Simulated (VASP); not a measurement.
# HfBeSe (P4/nmm) in VASP: a series of runs

Runs on HfBeSe. Level: PBE. Tasks: single point.

Everything below comes from runs of VASP 6.6.1. Logs are shortened: lines on timing, memory, paths and dates and some standing lists are left out, and cuts for length are marked.

**1. The cell of the first run**

The structure is tetragonal, space group P4/nmm (No. 129). The conventional cell has a = 3.506 Å, b = 3.506 Å, c = 7.791 Å, α = 90.00°, β = 90.00°, γ = 90.00°. Within 3.6 Å of Se (site symmetry 4mm) lie 5 Hf at 2.64 to 2.73 Å and 8 Se at 3.09 to 3.51 Å and 4 Be at 3.45 Å. Within 3.3 Å of Be (site symmetry -4m2) lie 4 Be at 2.48 Å and 4 Hf at 2.72 Å. Hf (site symmetry 4mm) has 5 Se at 2.64 to 2.73 Å and 4 Be at 2.72 Å and 4 Hf at 3.51 Å within 3.6 Å.

**2. Single point, PBE**

The input, INCAR:

```
PREC = Accurate ; ENCUT = 600
EDIFF = 1E-6 ; ISMEAR = -1
SIGMA = 0.0112 ; LREAL = False
LASPH = True ; NELM = 120
ALGO = Normal ; ISIF = 2
LWAVE = False ; LCHARG = False
GGA = PE ; NBANDS = 27
GGA_COMPAT = False
```

The input, KPOINTS:

```
regular mesh
0
Gamma
  5 5 3
```

The input, POSCAR:

```
HfBeSe
1.0
    3.5058410000      0.0000000000      0.0000000000
    0.0000000000      3.5058410000      0.0000000000
    0.0000000000      0.0000000000      7.7907570000
Se Be Hf
2 2 2
Direct
    0.0000000000      0.5000000000      0.6180000000
    0.5000000000      0.0000000000      0.3820000000
    0.0000000000      0.0000000000      0.0000000000
    0.5000000000      0.5000000000      0.0000000000
    0.0000000000      0.5000000000      0.2670000000
    0.5000000000      0.0000000000      0.7330000000
```

Potentials or basis: VASP PAW PBE potentials, release 64 (Se, Be, Hf_pv).

Command:

```sh
$ cat potpaw_PBE.64/Se/POTCAR potpaw_PBE.64/Be/POTCAR potpaw_PBE.64/Hf_pv/POTCAR > POTCAR
$ mpirun -np 1 vasp_std > vasp.out
```

OUTCAR:

```text
PREC = Accurate
   ENCUT = 600
   EDIFF = 1E-6
   ISMEAR = -1
   LREAL = False
   LASPH = True
   NELM = 120
   ISIF = 2
   GGA = PE

 ion  position               nearest neighbor table
   1  0.000  0.500  0.618-   6 2.64   6 2.64   6 2.64   6 2.64   5 2.73
   2  0.500  0.000  0.382-   5 2.64   5 2.64   5 2.64   5 2.64   6 2.73
   3  0.000  0.000  0.000-   5 2.72   6 2.72   5 2.72   6 2.72
   4  0.500  0.500  0.000-   5 2.72   6 2.72   6 2.72   5 2.72
   5  0.000  0.500  0.267-   2 2.64   2 2.64   2 2.64   2 2.64   3 2.72   4 2.72   4 2.72   3 2.72
                             1 2.73
   6  0.500  0.000  0.733-   1 2.64   1 2.64   1 2.64   1 2.64   4 2.72   4 2.72   3 2.72   3 2.72
                             2 2.73

  LATTYP: Found a simple tetragonal cell.
 ALAT       =     3.5058410000
 C/A-ratio  =     2.2222220004

  Lattice vectors:

 A1 = (   3.5058410000,   0.0000000000,   0.0000000000)
 A2 = (   0.0000000000,   3.5058410000,   0.0000000000)
 A3 = (   0.0000000000,   0.0000000000,   7.7907570000)

Analysis of symmetry for initial positions (statically):
=====================================================================
 Subroutine PRICEL returns:
 Original cell was already a primitive cell.

 Routine SETGRP: Setting up the symmetry group for a
 simple tetragonal supercell.

 Subroutine GETGRP returns: Found 16 space group operations
 (whereof  8 operations were pure point group operations)
 out of a pool of 16 trial point group operations.

The static configuration has the point symmetry D_2d.
 The point group associated with its full space group is D_4h.

Analysis of symmetry for dynamics (positions and initial velocities):
=====================================================================
 Subroutine PRICEL returns:
 Original cell was already a primitive cell.

 Routine SETGRP: Setting up the symmetry group for a
 simple tetragonal supercell.

 Subroutine GETGRP returns: Found 16 space group operations
 (whereof  8 operations were pure point group operations)
 out of a pool of 16 trial point group operations.

The dynamic configuration has the point symmetry D_2d.
 The point group associated with its full space group is D_4h.

 Subroutine INISYM returns: Found 16 space group operations
 (whereof  8 operations are pure point group operations),
 and found     1 'primitive' translations

----------------------------------------------------------------------------------------

                                     Primitive cell

  volume of cell :      95.7556

  direct lattice vectors                    reciprocal lattice vectors
     3.505841000  0.000000000  0.000000000     0.285238264  0.000000000  0.000000000
     0.000000000  3.505841000  0.000000000     0.000000000  0.285238264  0.000000000
     0.000000000  0.000000000  7.790757000     0.000000000  0.000000000  0.128357232

  length of vectors
     3.505841000  3.505841000  7.790757000     0.285238264  0.285238264  0.128357232

  position of ions in fractional coordinates (direct lattice)
     0.000000000  0.500000000  0.618000000
     0.500000000  0.000000000  0.382000000
     0.000000000  0.000000000  0.000000000
     0.500000000  0.500000000  0.000000000
     0.000000000  0.500000000  0.267000000
     0.500000000  0.000000000  0.733000000

  ion indices of the primitive-cell ions
   primitive index   ion index
                 1           1
                 2           2
                 3           3
                 4           4
                 5           5
                 6           6

----------------------------------------------------------------------------------------

 KPOINTS: regular mesh

Automatic generation of k-mesh.
 Grid dimensions read from file:
 generate k-points for:    5    5    3

 Generating k-lattice:

  Cartesian coordinates                     Fractional coordinates (reciprocal lattice)
     0.057047653  0.000000000  0.000000000     0.200000000  0.000000000  0.000000000
     0.000000000  0.057047653  0.000000000     0.000000000  0.200000000  0.000000000
     0.000000000  0.000000000  0.042785744     0.000000000  0.000000000  0.333333333

  Length of vectors
     0.057047653  0.057047653  0.042785744

  Shift w.r.t. Gamma in fractional coordinates (k-lattice)
     0.000000000  0.000000000  0.000000000

 Subroutine IBZKPT returns following result:
 ===========================================

 Found     12 irreducible k-points:

 Following reciprocal coordinates:
            Coordinates               Weight
  0.000000  0.000000  0.000000      1.000000
  0.200000  0.000000  0.000000      4.000000
  0.400000  0.000000  0.000000      4.000000
  0.200000  0.200000  0.000000      4.000000
  0.400000  0.200000  0.000000      8.000000
  0.400000  0.400000  0.000000      4.000000
  0.000000  0.000000  0.333333      2.000000
  0.200000  0.000000  0.333333      8.000000
  0.400000  0.000000  0.333333      8.000000
  0.200000  0.200000  0.333333      8.000000
  0.400000  0.200000  0.333333     16.000000
  0.400000  0.400000  0.333333      8.000000
   k-points           NKPTS =     12   k-points in BZ     NKDIM =     12   number of bands    NBANDS=     27
   number of dos      NEDOS =    301   number of ions     NIONS =      6
   total plane-waves  NPLWV =  50176
   dimension x,y,z NGX =    28 NGY =   28 NGZ =   64
   dimension x,y,z NGXF=    56 NGYF=   56 NGZF=  128
   ions per type =               2   2   2
   NGX,Y,Z   is equivalent  to a cutoff of  13.28, 13.28, 13.66 a.u.
   NGXF,Y,Z  is equivalent  to a cutoff of  26.56, 26.56, 27.31 a.u.
 SYSTEM =  unknown system
   PREC   = accura    normal or accurate (medium, high low for compatibility)
   ISTART =      0    job   : 0-new  1-cont  2-samecut
   ICHARG =      2    charge: 1-file 2-atom 10-const
   ISPIN  =      1    spin polarized calculation?
   LNONCOLLINEAR =      F non collinear calculations
   LSORBIT =      F    spin-orbit coupling
   LASPH  =      T    aspherical Exc in radial PAW
   ENCUT  =  600.0 eV  44.10 Ry    6.64 a.u.   7.00  7.00 15.56*2*pi/ulx,y,z
   NELM   =    120;   NELMIN=  2; NELMDL= -5     # of ELM steps
   EDIFF  = 0.1E-05   stopping-criterion for ELM
   LREAL  =      F    real-space projection
   EDIFFG = 0.1E-04   stopping-criterion for IOM
   NSW    =      0    number of steps for IOM
   IBRION =     -1    ionic relax: 0-MD 1-quasi-New 2-CG
   NFREE  =      0    steps in history (QN), initial steepest desc. (CG)
   ISIF   =      2    stress and relaxation
   ISYM   =      2    0-nonsym 1-usesym 2-fastsym
   POTIM  = 0.5000    time-step for ionic-motion
   TEBEG  =    0.0;   TEEND  =   0.0 temperature during run
   PSTRESS=    0.0 pullay stress
   NELECT =      36.0000    total number of electrons
   NUPDOWN=      -1.0000    fix difference up-down
   EMIN   =  10.00;   EMAX   =-10.00  energy-range for DOS
   EFERMI =   0.00;   METHOD = LEGACY
   ISMEAR =    -1;   SIGMA  =   0.01  broadening in eV -4-tet -1-fermi 0-gaus
   EFERMI_NEDOS =   21; number of points for ismear=-14 and -15
   IALGO  =     38    algorithm
   IMIX   =      4    mixing-type and parameters
     AMIX     =   0.40;   BMIX     =  1.00
     AMIX_MAG =   1.60;   BMIX_MAG =  1.00
  volume/ion in A,a.u.               =      15.96       107.70
  Fermi-wavevector in a.u.,A,eV,Ry     =   1.181556  2.232817 18.994747  1.396075
  Thomas-Fermi vector in A             =   2.317827
   LORBIT       =      0    0 simple, 1 ext, 2 COOP (PROOUT), +10 PAW based schemes
   GGA     = PE    functional components
   LHFCALC =     F    Hartree Fock is set to
   AEXX    =    0.0000 exact exchange contribution
   IVDW    =     0    specifies the selected vdW correction
   LEPSILON=     F    determine dielectric tensor
   LRPA    =     F    only Hartree local field effects (RPA)
 non-spin polarized calculation
  energy-cutoff  :      600.00
  volume of cell :       95.76
 maximum number of plane-waves:      3228
   NGX = 15   NGY = 15   NGZ = 31

 number of electron      35.9999996 magnetization

 Free energy of the ion-electron system (eV)
  ---------------------------------------------------
  ext. energy  EPLUGINS =         0.00000000
  ---------------------------------------------------
  free energy    TOTEN  =       -36.07763538 eV

  energy without entropy =      -36.07568268  energy(sigma->0) =      -36.07665903

 E-fermi :   6.0076     XC(G=0): -11.0792

 val. band max:        6.0030326834   @ k =   0.4000   0.2000   0.0000
 cond. band min:       6.0569942616   @ k =   0.4000   0.2000   0.3333
 fundamental gap:      0.0539615783
 Fermi energy:         6.0075986730

 k-point     1 :       0.0000    0.0000    0.0000
  band No.  band energies     occupation
      1     -24.6397      2.00000
      2     -24.5905      2.00000
      3     -24.5517      2.00000
      4     -24.5517      2.00000
      5     -24.5457      2.00000
      6     -24.5457      2.00000
[... 19 lines left out ...]
     26      10.5097      0.00000
     27      11.4304      0.00000

 k-point     2 :       0.2000    0.0000    0.0000
  band No.  band energies     occupation
      1     -24.6389      2.00000
      2     -24.6234      2.00000
      3     -24.6065      2.00000
      4     -24.5868      2.00000
      5     -24.5429      2.00000
      6     -24.5381      2.00000
[... 19 lines left out ...]
     26      10.5035      0.00000
     27      11.6693      0.00000

 k-point     3 :       0.4000    0.0000    0.0000
  band No.  band energies     occupation
      1     -24.7370      2.00000
      2     -24.7368      2.00000
      3     -24.5984      2.00000
      4     -24.5850      2.00000
      5     -24.5281      2.00000
      6     -24.5262      2.00000
[... 234 lines left out ...]
      1     -24.7228      2.00000
      2     -24.7219      2.00000
      3     -24.5983      2.00000
      4     -24.5942      2.00000
      5     -24.5825      2.00000
      6     -24.5789      2.00000
[... 19 lines left out ...]
     26      10.7924      0.00000
     27      11.7582      0.00000

 k-point    12 :       0.4000    0.4000    0.3333
  band No.  band energies     occupation
      1     -24.7041      2.00000
      2     -24.6996      2.00000
      3     -24.6957      2.00000
      4     -24.6913      2.00000
      5     -24.5739      2.00000
      6     -24.5709      2.00000
[... 19 lines left out ...]
     26      10.8750      0.00000
     27      12.0902      0.00000

------------------------ aborting loop because EDIFF is reached ----------------------------------------

  FORCE on cell =-STRESS in cart. coord.  units (eV):
  Direction    XX          YY          ZZ          XY          YZ          ZX
  --------------------------------------------------------------------------------------
  -------------------------------------------------------------------------------------
  Total        6.0227128      6.0227128      8.3657139      0.0000000      0.0000000      0.0000000
  in kB      100.7717136    100.7717136    139.9746848      0.0000000      0.0000000      0.0000000
  external PRESSURE =     113.8393707 kB  Pullay stress =       0.0000000 kB

 VOLUME and BASIS-vectors are now :
 -----------------------------------------------------------------------------
  energy-cutoff  :      600.00
  volume of cell :       95.76
      direct lattice vectors                 reciprocal lattice vectors
     3.505841000  0.000000000  0.000000000     0.285238264  0.000000000  0.000000000
     0.000000000  3.505841000  0.000000000     0.000000000  0.285238264  0.000000000
     0.000000000  0.000000000  7.790757000     0.000000000  0.000000000  0.128357232

 POSITION                                       TOTAL-FORCE (eV/Angst)
 -----------------------------------------------------------------------------------
      0.00000      1.75292      4.81469         0.000000      0.000000      0.718618
      1.75292      0.00000      2.97607        -0.000000      0.000000     -0.718618
      0.00000      0.00000      0.00000         0.000000     -0.000000     -0.000000
      1.75292      1.75292      0.00000         0.000000      0.000000     -0.000000
      0.00000      1.75292      2.08013         0.000000      0.000000     -0.510491
      1.75292      0.00000      5.71062        -0.000000      0.000000      0.510491
 -----------------------------------------------------------------------------------
    total drift:                                0.000000      0.000000      0.000000

  FREE ENERGIE OF THE ION-ELECTRON SYSTEM (eV)
  ---------------------------------------------------
  free  energy   TOTEN  =       -36.0776353819 eV

  energy  without entropy=      -36.0756826802  energy(sigma->0) =      -36.07665903
```

It took 36 s on 1 thread of Intel Xeon (Emerald Rapids), shared host; peak memory 0.23 GiB.

What came out:

```
Free energy            : -36.0776 eV
Pressure               : 11.4 GPa
Largest force          : 0.719 eV/Å
Band gap on the k mesh : zero (bands 18 and 19 overlap by 0.98 eV)
```

Forces on the atoms (eV/Å):
```
Se   0.000  0.000  0.719
Se   0.000  0.000 -0.719
Be   0.000  0.000  0.000
Be   0.000  0.000  0.000
Hf   0.000  0.000 -0.510
Hf   0.000  0.000  0.510
```

Levels at points of the mesh, in eV from the Fermi level:
```
           k point  band 14  band 15  band 16  band 17  band 18  band 19  band 20  band 21  band 22  band 23
(0.00, 0.00, 0.00)    -1.93    -1.47    -1.19    -1.19     0.70     0.70     1.10     1.59     2.35     2.61
```

Caveat: the cell stands under pressure; spin-orbit coupling is left out, which moves the levels of the heavy elements.

**3. Single point, PBE**

The input, INCAR:

```
SYSTEM = HfBeSe
PREC     = Accurate       ! precision mode
ENCUT    = 600            ! plane-wave cutoff, eV
EDIFF    = 1E-6           ! SCF threshold, eV
ISMEAR   = 0              ! smearing method
SIGMA    = 0.001          ! smearing width, eV
LREAL    = .False.        ! projectors in reciprocal space
LASPH    = .True.         ! aspherical terms in the spheres
NELM     = 120            ! most SCF steps
ALGO     = Normal         ! electronic algorithm
ISIF     = 2              ! what is computed and relaxed
LWAVE    = .False.        ! write WAVECAR
LCHARG   = .True.         ! write CHGCAR
GGA      = PE             ! functional
LELF     = .True.         ! ELF
LVHAR    = .True.       
NBANDS   = 27             ! bands
GGA_COMPAT= .False.
```

The input, KPOINTS:

```
Automatic mesh
0
Gamma
  5 5 3
  0 0 0
```

POSCAR is that of step 2.

Potentials or basis: VASP PAW PBE potentials, release 64 (Se, Be, Hf_pv).

Command:

```sh
$ cat potpaw_PBE.64/Se/POTCAR potpaw_PBE.64/Be/POTCAR potpaw_PBE.64/Hf_pv/POTCAR > POTCAR
$ mpirun -np 1 vasp_std > vasp.out
```

It took 76 s on 1 thread of Intel Xeon (Emerald Rapids), shared host; peak memory 0.23 GiB.

Results (log left out):

```
Free energy            : -36.0760 eV
Pressure               : 11.4 GPa
Largest force          : 0.719 eV/Å
Band gap on the k mesh : zero (bands 18 and 19 overlap by 0.98 eV)
```

Forces on the atoms (eV/Å):
```
Se   0.000  0.000  0.719
Se   0.000  0.000 -0.719
Be   0.000  0.000  0.000
Be   0.000  0.000  0.000
Hf   0.000  0.000 -0.509
Hf   0.000  0.000  0.509
```

Stress tensor (GPa, compression positive):
```
10.06  0.00  0.00
 0.00 10.06  0.00
 0.00  0.00 14.02
```

Levels at points of the mesh, in eV from the Fermi level:
```
           k point  band 15  band 16  band 17  band 18  band 19  band 20  band 21  band 22
(0.00, 0.00, 0.00)    -1.47    -1.19    -1.19     0.71     0.71     1.11     1.59     2.36
```

Caveat: the cell stands under pressure; spin-orbit coupling is left out, which moves the levels of the heavy elements.

The gap in the log of VASP goes by the Fermi energy; the results here count the filled bands.